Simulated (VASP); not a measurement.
# Cr (Im-3m) in VASP: notebook

The runs below take Cr through single point, with r2SCAN.

Program: VASP 6.6.1. These are calculated values, not measurements. Logs are shortened: lines on timing, memory, paths and dates and some standing lists are left out, and cuts for length are marked.

## 1. The cell of the first run

It takes space group Im-3m (No. 229, cubic). Conventional cell: a = 2.829 Å, b = 2.829 Å, c = 2.829 Å, α = 90.00°, β = 90.00°, γ = 90.00°. Within 3.2 Å of Cr (site symmetry m-3m) lie 14 Cr at 2.45 to 2.83 Å.

## 2. Single point, r2SCAN

POSCAR reads:

```
Cr
1.0
   -1.4146048149      1.4146048149      1.4146048149
    1.4146048149     -1.4146048149      1.4146048149
    1.4146048149      1.4146048149     -1.4146048149
Cr
1
Direct
    0.0000000000      0.0000000000      0.0000000000
```

INCAR.step1 reads:

```
PREC = Accurate ; ENCUT = 550
ISMEAR = 0 ; SIGMA = 0.1
LREAL = F ; LASPH = T
NELM = 120 ; NBANDS = 12
GGA = PE ; ALGO = Normal
EDIFF = 1E-5 ; LWAVE = T
LCHARG = F ; GGA_COMPAT = F
```

INCAR.step2 reads:

```
PREC = Accurate ; ENCUT = 550
EDIFF = 1E-6 ; ISMEAR = 0
SIGMA = 0.1 ; LREAL = F
LASPH = T ; NELM = 120
ALGO = Normal ; ISIF = 2
LWAVE = F ; LCHARG = T
METAGGA = R2SCAN ; LMIXTAU = T
LELF = T ; LVHAR = T
NBANDS = 12 ; ISTART = 1
GGA_COMPAT = F
```

KPOINTS reads:

```
regular mesh
0
Gamma
  20 20 20
```

Potentials or basis: VASP PAW PBE potentials, release 64 (Cr_pv).

Started as:

```sh
> cat potpaw_PBE.64/Cr_pv/POTCAR > POTCAR
> cp INCAR.step1 INCAR
> mpirun -np 1 vasp_std > vasp.out
> cp INCAR.step2 INCAR
> mpirun -np 1 vasp_std > vasp.out
```

OUTCAR:

```text
PREC = Accurate
   ENCUT = 550
   EDIFF = 1E-6
   ISMEAR = 0
   LREAL = F
   LASPH = T
   NELM = 120
   ISIF = 2
   METAGGA = R2SCAN
   ISTART = 1

 ion  position               nearest neighbor table
   1  0.000  0.000  0.000-

  LATTYP: Found a body centered cubic cell.
 ALAT       =     2.8292096298

  Lattice vectors:

 A1 = (  -1.4146048149,   1.4146048149,   1.4146048149)
 A2 = (   1.4146048149,  -1.4146048149,   1.4146048149)
 A3 = (   1.4146048149,   1.4146048149,  -1.4146048149)

Analysis of symmetry for initial positions (statically):
=====================================================================
 Subroutine PRICEL returns:
 Original cell was already a primitive cell.

 Routine SETGRP: Setting up the symmetry group for a
 body centered cubic supercell.

 Subroutine GETGRP returns: Found 48 space group operations
 (whereof 48 operations were pure point group operations)
 out of a pool of 48 trial point group operations.

The static configuration has the point symmetry O_h .

Analysis of symmetry for dynamics (positions and initial velocities):
=====================================================================
 Subroutine PRICEL returns:
 Original cell was already a primitive cell.

 Routine SETGRP: Setting up the symmetry group for a
 body centered cubic supercell.

 Subroutine GETGRP returns: Found 48 space group operations
 (whereof 48 operations were pure point group operations)
 out of a pool of 48 trial point group operations.

The dynamic configuration has the point symmetry O_h .

 Subroutine INISYM returns: Found 48 space group operations
 (whereof 48 operations are pure point group operations),
 and found     1 'primitive' translations

----------------------------------------------------------------------------------------

                                     Primitive cell

  volume of cell :      11.3231

  direct lattice vectors                    reciprocal lattice vectors
    -1.414604815  1.414604815  1.414604815     0.000000000  0.353455605  0.353455605
     1.414604815 -1.414604815  1.414604815     0.353455605  0.000000000  0.353455605
     1.414604815  1.414604815 -1.414604815     0.353455605  0.353455605  0.000000000

  length of vectors
     2.450167412  2.450167412  2.450167412     0.499861710  0.499861710  0.499861710

  position of ions in fractional coordinates (direct lattice)
     0.000000000  0.000000000  0.000000000

  ion indices of the primitive-cell ions
   primitive index   ion index
                 1           1

----------------------------------------------------------------------------------------

 KPOINTS: regular mesh

Automatic generation of k-mesh.
 Grid dimensions read from file:
 generate k-points for:   20   20   20

 Generating k-lattice:

  Cartesian coordinates                     Fractional coordinates (reciprocal lattice)
     0.000000000  0.017672780  0.017672780     0.050000000  0.000000000  0.000000000
     0.017672780  0.000000000  0.017672780     0.000000000  0.050000000  0.000000000
     0.017672780  0.017672780  0.000000000     0.000000000  0.000000000  0.050000000

  Length of vectors
     0.024993085  0.024993085  0.024993085

  Shift w.r.t. Gamma in fractional coordinates (k-lattice)
     0.000000000  0.000000000  0.000000000

 Subroutine IBZKPT returns following result:
 ===========================================

 Found    256 irreducible k-points:

 Following reciprocal coordinates:
            Coordinates               Weight
  0.000000  0.000000  0.000000      1.000000
  0.050000  0.000000  0.000000     12.000000
  0.100000  0.000000  0.000000     12.000000
  0.150000  0.000000  0.000000     12.000000
  0.200000  0.000000  0.000000     12.000000
  0.250000  0.000000  0.000000     12.000000
[... 16 lines left out ...]
  0.200000  0.100000  0.000000     48.000000
  0.250000  0.100000  0.000000     48.000000
 [... further k-points ...]
   k-points           NKPTS =    256   k-points in BZ     NKDIM =    256   number of bands    NBANDS=     12
   number of dos      NEDOS =    301   number of ions     NIONS =      1
   total plane-waves  NPLWV =   8000
   dimension x,y,z NGX =    20 NGY =   20 NGZ =   20
   dimension x,y,z NGXF=    40 NGYF=   40 NGZF=   40
   ions per type =               1
   NGX,Y,Z   is equivalent  to a cutoff of  13.57, 13.57, 13.57 a.u.
   NGXF,Y,Z  is equivalent  to a cutoff of  27.14, 27.14, 27.14 a.u.
 SYSTEM =  unknown system
   PREC   = accura    normal or accurate (medium, high low for compatibility)
   ISTART =      1    job   : 0-new  1-cont  2-samecut
   ICHARG =      0    charge: 1-file 2-atom 10-const
   ISPIN  =      1    spin polarized calculation?
   LNONCOLLINEAR =      F non collinear calculations
   LSORBIT =      F    spin-orbit coupling
   LASPH  =      T    aspherical Exc in radial PAW
   ENCUT  =  550.0 eV  40.42 Ry    6.36 a.u.   4.69  4.69  4.69*2*pi/ulx,y,z
   NELM   =    120;   NELMIN=  2; NELMDL=  0     # of ELM steps
   EDIFF  = 0.1E-05   stopping-criterion for ELM
   LREAL  =      F    real-space projection
   EDIFFG = 0.1E-04   stopping-criterion for IOM
   NSW    =      0    number of steps for IOM
   IBRION =     -1    ionic relax: 0-MD 1-quasi-New 2-CG
   NFREE  =      0    steps in history (QN), initial steepest desc. (CG)
   ISIF   =      2    stress and relaxation
   ISYM   =      2    0-nonsym 1-usesym 2-fastsym
   POTIM  = 0.5000    time-step for ionic-motion
   TEBEG  =    0.0;   TEEND  =   0.0 temperature during run
   PSTRESS=    0.0 pullay stress
   NELECT =      12.0000    total number of electrons
   NUPDOWN=      -1.0000    fix difference up-down
   EMIN   =  10.00;   EMAX   =-10.00  energy-range for DOS
   EFERMI =   0.00;   METHOD = LEGACY
   ISMEAR =     0;   SIGMA  =   0.10  broadening in eV -4-tet -1-fermi 0-gaus
   EFERMI_NEDOS =   21; number of points for ismear=-14 and -15
   IALGO  =     38    algorithm
   IMIX   =      4    mixing-type and parameters
     AMIX     =   0.40;   BMIX     =  1.00
     AMIX_MAG =   1.60;   BMIX_MAG =  1.00
  volume/ion in A,a.u.               =      11.32        76.41
  Fermi-wavevector in a.u.,A,eV,Ry     =   1.669091  3.154125 37.904009  2.785866
  Thomas-Fermi vector in A             =   2.754825
   LORBIT       =      0    0 simple, 1 ext, 2 COOP (PROOUT), +10 PAW based schemes
   METAGGA = R2SCAN    functional components
   LHFCALC =     F    Hartree Fock is set to
   AEXX    =    0.0000 exact exchange contribution
   IVDW    =     0    specifies the selected vdW correction
   LEPSILON=     F    determine dielectric tensor
   LRPA    =     F    only Hartree local field effects (RPA)
 non-spin polarized calculation
 Gauss-broadening in eV      SIGMA  =   0.10
  energy-cutoff  :      550.00
  volume of cell :       11.32
 maximum number of plane-waves:       370
   NGX =  9   NGY =  9   NGZ =  9

 number of electron      12.0000002 magnetization

 Free energy of the ion-electron system (eV)
  ---------------------------------------------------
  ext. energy  EPLUGINS =         0.00000000
  ---------------------------------------------------
  free energy    TOTEN  =       -14.80910066 eV

  energy without entropy =      -14.80601631  energy(sigma->0) =      -14.80755849

 E-fermi :  11.2232     XC(G=0): -15.1173

 val. band max:       11.2164751571   @ k =   0.1500   0.0500   0.0000
 cond. band min:      11.2446817717   @ k =  -0.1500   0.1500   0.1500
 fundamental gap:      0.0282066146
 Fermi energy:        11.2231822632

 k-point     1 :       0.0000    0.0000    0.0000
  band No.  band energies     occupation
      1     -33.1056      2.00000
      2     -33.1056      2.00000
      3     -33.1056      2.00000
      4       2.7107      2.00000
      5      10.2131      2.00000
      6      10.2131      2.00000
      7      10.2131      2.00000
      8      12.6401      0.00000
      9      12.6401      0.00000
     10      14.4186      0.00000
     11      34.4604      0.00000
     12      34.4604      0.00000

 k-point     2 :       0.0500    0.0000    0.0000
  band No.  band energies     occupation
      1     -33.1318      2.00000
      2     -33.1135      2.00000
      3     -33.1057      2.00000
      4       2.8280      2.00000
      5      10.1667      2.00000
      6      10.2053      2.00000
      7      10.2922      2.00000
      8      12.5861      0.00000
      9      12.6428      0.00000
     10      14.4183      0.00000
     11      34.1919      0.00000
     12      34.4327      0.00000

 k-point     3 :       0.1000    0.0000    0.0000
  band No.  band energies     occupation
      1     -33.2075      2.00000
      2     -33.1364      2.00000
      3     -33.1062      2.00000
      4       3.1718      2.00000
      5      10.0338      2.00000
      6      10.1720      2.00000
      7      10.5254      2.00000
      8      12.4512      0.00000
      9      12.6524      0.00000
     10      14.4176      0.00000
     11      33.4232      0.00000
     12      34.2800      0.00000

 k-point     4 :       0.1500    0.0000    0.0000
  band No.  band energies     occupation
      1     -33.3244      2.00000
      2     -33.1720      2.00000
      3     -33.1070      2.00000
      4       3.7164      2.00000
      5       9.8321      2.00000
      6      10.0926      2.00000
      7      10.8996      2.00000
      8      12.3055      0.00000
      9      12.6722      0.00000
     10      14.4164      0.00000
     11      32.2214      0.00000
     12      33.8518      0.00000

 k-point     5 :       0.2000    0.0000    0.0000
  band No.  band energies     occupation
      1     -33.4697      2.00000
      2     -33.2166      2.00000
      3     -33.1081      2.00000
      4       4.4118      2.00000
      5       9.5866      2.00000
      6       9.9686      2.00000
      7      11.3928      0.01645
      8      12.2223      0.00000
      9      12.7057      0.00000
     10      14.4146      0.00000
     11      30.6629      0.00000
     12      33.0986      0.00000
[... 228 lines left out ...]
      1     -33.3872      2.00000
      2     -33.1715      2.00000
      3     -33.1303      2.00000
      4       4.0317      2.00000
      5       9.8066      2.00000
      6       9.9045      2.00000
      7      11.1757      1.49849
      8      12.1854      0.00000
      9      12.7381      0.00000
     10      14.4160      0.00000
     11      31.8818      0.00000
     12      33.1033      0.00000

 k-point    22 :       0.1500    0.1000    0.0000
  band No.  band energies     occupation
      1     -33.5174      2.00000
      2     -33.2147      2.00000
      3     -33.1379      2.00000
      4       4.7095      2.00000
      5       9.5870      2.00000
      6       9.7359      2.00000
      7      11.6986      0.00000
      8      12.0890      0.00000
      9      12.8105      0.00000
     10      14.4149      0.00000
     11      30.5969      0.00000
     12      32.1121      0.00000

 k-point    23 :       0.2000    0.1000    0.0000
  band No.  band energies     occupation
      1     -33.6576      2.00000
      2     -33.2691      2.00000
      3     -33.1418      2.00000
      4       5.4544      2.00000
      5       9.3282      2.00000
      6       9.6096      2.00000
      7      12.0785      0.00000
      8      12.3163      0.00000
      9      12.8926      0.00000
     10      14.4136      0.00000
     11      28.9282      0.00000
     12      31.1518      0.00000

 k-point    24 :       0.2500    0.1000    0.0000
  band No.  band energies     occupation
      1     -33.7946      2.00000
      2     -33.3257      2.00000
      3     -33.1444      2.00000
      4       6.1229      2.00000
      5       9.0801      2.00000
      6       9.6339      2.00000
      7      12.1630      0.00000
      8      12.8649      0.00000
      9      13.0926      0.00000
     10      14.4129      0.00000
     11      27.0597      0.00000
     12      30.2803      0.00000

 [... further k-points ...]

------------------------ aborting loop because EDIFF is reached ----------------------------------------

  FORCE on cell =-STRESS in cart. coord.  units (eV):
  Direction    XX          YY          ZZ          XY          YZ          ZX
  --------------------------------------------------------------------------------------
  -------------------------------------------------------------------------------------
  Total        0.0447151      0.0447151      0.0447151      0.0000000      0.0000000     -0.0000000
  in kB        6.3270280      6.3270280      6.3270280      0.0000000      0.0000000     -0.0000000
  external PRESSURE =       6.3270280 kB  Pullay stress =       0.0000000 kB

 VOLUME and BASIS-vectors are now :
 -----------------------------------------------------------------------------
  energy-cutoff  :      550.00
  volume of cell :       11.32
      direct lattice vectors                 reciprocal lattice vectors
    -1.414604815  1.414604815  1.414604815     0.000000000  0.353455605  0.353455605
     1.414604815 -1.414604815  1.414604815     0.353455605  0.000000000  0.353455605
     1.414604815  1.414604815 -1.414604815     0.353455605  0.353455605  0.000000000

 POSITION                                       TOTAL-FORCE (eV/Angst)
 -----------------------------------------------------------------------------------
      0.00000      0.00000      0.00000        -0.000000      0.000000      0.000000
 -----------------------------------------------------------------------------------
    total drift:                                0.000000     -0.000000      0.000000

  FREE ENERGIE OF THE ION-ELECTRON SYSTEM (eV)
  ---------------------------------------------------
  free  energy   TOTEN  =       -14.8091006599 eV

  energy  without entropy=      -14.8060163105  energy(sigma->0) =      -14.80755849
```

Run time: 2.1 min. Hardware: 1 thread of Intel Xeon 8481C, shared host; peak memory 0.16 GiB.

What came out:

```
Free energy            : -14.8091 eV
Pressure               : 0.6 GPa
Band gap on the k mesh : zero (bands 6 and 7 overlap by 3.55 eV)
```

Caveat: the PAW data sets were made with another functional, which shifts forces and pressure a little; the run has no spin polarisation.

## 3. Single point, r2SCAN

This run uses another cell than the first one, of 11.35 Å³/atom.

POSCAR reads:

```
Cr
1.0
   -1.4157397009      1.4157397009      1.4157397009
    1.4157397009     -1.4157397009      1.4157397009
    1.4157397009      1.4157397009     -1.4157397009
Cr
1
Direct
    0.0000000000      0.0000000000      0.0000000000
```

INCAR.step1 reads:

```
PREC = Accurate
ENCUT = 550
ISMEAR = 0
SIGMA = 0.1
LREAL = F
LASPH = T
NELM = 120
NBANDS = 12
GGA = PE
ALGO = Normal
EDIFF = 1E-5
LWAVE = T
LCHARG = F
GGA_COMPAT = F
```

INCAR.step2 reads:

```
PREC = Accurate
ENCUT = 550
EDIFF = 1E-6
ISMEAR = 0
SIGMA = 0.1
LREAL = F
LASPH = T
NELM = 120
ALGO = Normal
ISIF = 2
LWAVE = F
LCHARG = F
METAGGA = R2SCAN
LMIXTAU = T
NBANDS = 12
ISTART = 1
GGA_COMPAT = F
```

KPOINTS reads:

```
Automatic mesh
0
Gamma
  10 10 10
```

Potentials or basis: VASP PAW PBE potentials, release 64 (Cr_pv).

Started as:

```sh
> cat potpaw_PBE.64/Cr_pv/POTCAR > POTCAR
> cp INCAR.step1 INCAR
> mpirun -np 1 vasp_std > vasp.out
> cp INCAR.step2 INCAR
> mpirun -np 1 vasp_std > vasp.out
```

Run time: 36 s. Hardware: 1 thread of Intel Xeon 8481C, shared host; peak memory 0.13 GiB.

The run converged. Its results:

```
Free energy            : -14.7993 eV
Pressure               : 0.7 GPa
Band gap on the k mesh : zero (bands 6 and 7 overlap by 3.54 eV)
```

Levels at points of the mesh, in eV from the Fermi level:
```
           k point  band 3  band 4  band 5  band 6  band 7  band 8  band 9  band 10
(0.00, 0.00, 0.00)  -44.38   -8.51   -1.04   -1.04   -1.04    1.37    1.37     3.12
(0.50, 0.00, 0.00)  -44.39   -4.79   -2.70    0.96    1.29    1.73    2.91     3.05
(0.50, 0.50, 0.50)  -45.07   -4.56   -4.56    2.50    2.50    2.50    3.05    11.12
```

Caveat: the PAW data sets were made with another functional, which shifts forces and pressure a little; the run has no spin polarisation. Spin polarisation is off, so any magnetic state and its effect on volume and gap are missing.

The gap in the log of VASP goes by the Fermi energy; the results here count the filled bands.